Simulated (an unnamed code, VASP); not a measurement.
## MoS2 in VASP and in the unnamed code

```
CELL_PARAMETERS angstrom
6.23377 0.00000 0.00000
-3.11688 5.39860 0.00000
0.00000 0.00000 22.72000
ATOMIC_POSITIONS crystal
S 0.33333 0.16667 0.33237
S 0.33344 0.66538 0.33239
S 0.83212 0.16398 0.33237
S 0.83481 0.66546 0.33237
S 0.33320 0.16831 0.46982
S 0.33344 0.66537 0.47054
S 0.83047 0.16228 0.46983
S 0.83655 0.66552 0.46980
Mo 0.16536 0.33243 0.40122
Mo 0.16854 0.83342 0.40122
Mo 0.66674 0.33202 0.40115
Mo 0.66638 0.83028 0.40122
```

Alike in both runs: task single point; functional PBEsol; dispersion D3(BJ); k mesh 6 × 6 × 1; occupations gaussian, width 0.04 eV; no spin polarisation.

|  | VASP | unnamed code |
| --- | --- | --- |
| version | VASP 6.6.1 | unnamed code |
| potentials or method | VASP PAW PBE potentials, release 64 (S, Mo_sv), cutoff 520 eV | scalar-relativistic, plane waves, PAW |
| valence electrons in the cell | 104 | 104 |

```tsv
	VASP	unnamed code	unnamed code less VASP
gap on the k mesh at the Fermi level (eV)	1.89	1.89	-0.005
least direct gap on the mesh (eV)	1.89	1.89	-0.005
rms of the force components (eV/Å)	0.049	0.049	0.0000
```

VASP's potentials were made for PBE, not for PBEsol, and the unnamed code warns of the same on its side.

How long it took:

- unnamed code: 32 s of wall time on 4 threads of an Intel Xeon Platinum 8259CL (Skylake/Cascade Lake), started by `dft run input.yaml --threads 4 --pin off --max-ram 10240MiB --backend cpu --events-out ev --progress --plain --runs-dir out`.

Each time is that of a single run on a shared host, so it is rough. A run may also have computed things that aren't shown. The unnamed code was a development build.
